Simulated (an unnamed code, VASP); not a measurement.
# Al2GaP3 in VASP and in the unnamed code

INCAR

```
ALGO     = Normal         # electronic algorithm
EDIFF    = 1E-6           # SCF threshold, eV
EDIFFG   = -0.04          # ionic threshold
ENCUT    = 600            # plane-wave cutoff, eV
GGA      = PE             # functional
IBRION   = 2              # ionic algorithm
ISIF     = 3              # what is computed and relaxed
ISMEAR   = 0              # smearing method
LASPH    = T              # aspherical terms in the spheres
LCHARG   = F              # write CHGCAR
LREAL    = F              # projectors in reciprocal space
LWAVE    = F              # write WAVECAR
NELM     = 80             # most SCF steps
NSW      = 90             # ionic steps
PREC     = Accurate       # precision mode
SIGMA    = 0.1            # smearing width, eV
```

The input KPOINTS:

```
k-points
0
Gamma
  3 3 4
```

File POSCAR:

```
Al2GaP3
1.0
    6.4456619300      0.0000000000      0.0000000000
   -3.2228309700      5.5821069800      0.0000000000
    0.0000000000      0.0000000000      6.1082388900
Al Ga P
4 2 6
Direct
    0.0000000000      0.0000000000      0.0000690000
    0.6666666700      0.6666666700      0.5000690000
    0.3333333300      0.0000000000      0.5000690000
    0.0000000000      0.3333333300      0.5000690000
    0.3333333300      0.6666666700      0.0000690000
    0.6666666700      0.3333333300      0.0000690000
    0.3333333300      0.6666666700      0.3749310100
    0.0000000000      0.0000000000      0.3749310100
    0.6666666700      0.3333333300      0.3749310100
    0.6666666700      0.6666666700      0.8749310100
    0.3333333300      0.0000000000      0.8749310100
    0.0000000000      0.3333333300      0.8749310100
```

Input for the unnamed code:

```yaml
crystal:
  lattice:
    - [6.44566193, 0.0, 0.0]
    - [-3.22283097, 5.58210698, 0.0]
    - [0.0, 0.0, 6.10823889]
  atoms:
    - { symbol: Al, position: [0.0, 0.0, 6.9e-05] }
    - { symbol: Al, position: [0.66666667, 0.66666667, 0.500069] }
    - { symbol: Al, position: [0.33333333, 0.0, 0.500069] }
    - { symbol: Al, position: [0.0, 0.33333333, 0.500069] }
    - { symbol: Ga, position: [0.33333333, 0.66666667, 6.9e-05] }
    - { symbol: Ga, position: [0.66666667, 0.33333333, 6.9e-05] }
    - { symbol: P, position: [0.33333333, 0.66666667, 0.37493101] }
    - { symbol: P, position: [0.0, 0.0, 0.37493101] }
    - { symbol: P, position: [0.66666667, 0.33333333, 0.37493101] }
    - { symbol: P, position: [0.66666667, 0.66666667, 0.87493101] }
    - { symbol: P, position: [0.33333333, 0.0, 0.87493101] }
    - { symbol: P, position: [0.0, 0.33333333, 0.87493101] }
basis:
  ecutwfc: 420
kpoints:
  mp_grid: { grid: [3, 3, 4] }
hamiltonian:
  xc: pbe
scf:
  occupations: { method: gaussian, width: 0.1 }
  lower_state_search: "off"
output:
  forces: true
  stress: true
  eigenvalues: true
relax:
  adjacent_minimum: "off"
  f_tol: 0.04
  max_steps: 70
  cell: { stress_tol: 0.4 }
```

Alike in both runs: task relaxation of cell and atoms; functional PBE; k mesh 3 × 3 × 4; occupations gaussian, width 0.1 eV; no spin polarisation.

|  | VASP | unnamed code |
| --- | --- | --- |
| version | VASP 6.6.1 | unnamed code |
| potentials or method | VASP PAW PBE potentials, release 64 (Al, Ga_d, P) | scalar-relativistic, plane waves, PAW |
| plane-wave cutoff (eV) | 600 | 420 |
| valence electrons in the cell | 68 | 68 |

|  | VASP | unnamed code | unnamed code less VASP |
| --- | --- | --- | --- |
| gap on the k mesh at the Fermi level, each at its own relaxed structure (eV) | 1.71 | 1.71 | -0.003 |
| relaxed volume (Å³/atom) | 20.82 | 20.86 | +0.034 |
| relaxed length of the cell vector where the two differ most in proportion (Å) | 6.382 | 6.391 | +0.0082 |

How long it took:

|  | VASP | unnamed code |
| --- | --- | --- |
| wall time | not given | 112 s |
| run on | 1 core | 1 thread |
| processor | AMD EPYC 7R13 (Zen 3) | Intel Xeon at 2.5 GHz (Skylake/Cascade Lake) |
| launch command | `mpirun -np 1 vasp_std > vasp.out` | `dft run input.yaml --threads 1 --pin off --max-ram 2560MiB --backend cpu --events-out ev --progress --plain --runs-dir out` |

Each time is that of a single run on a host shared with other jobs, which can slow it. The unnamed code's time covers its whole relaxation, of 5 steps. The unnamed code was a development build. These times show the scale of the cost.
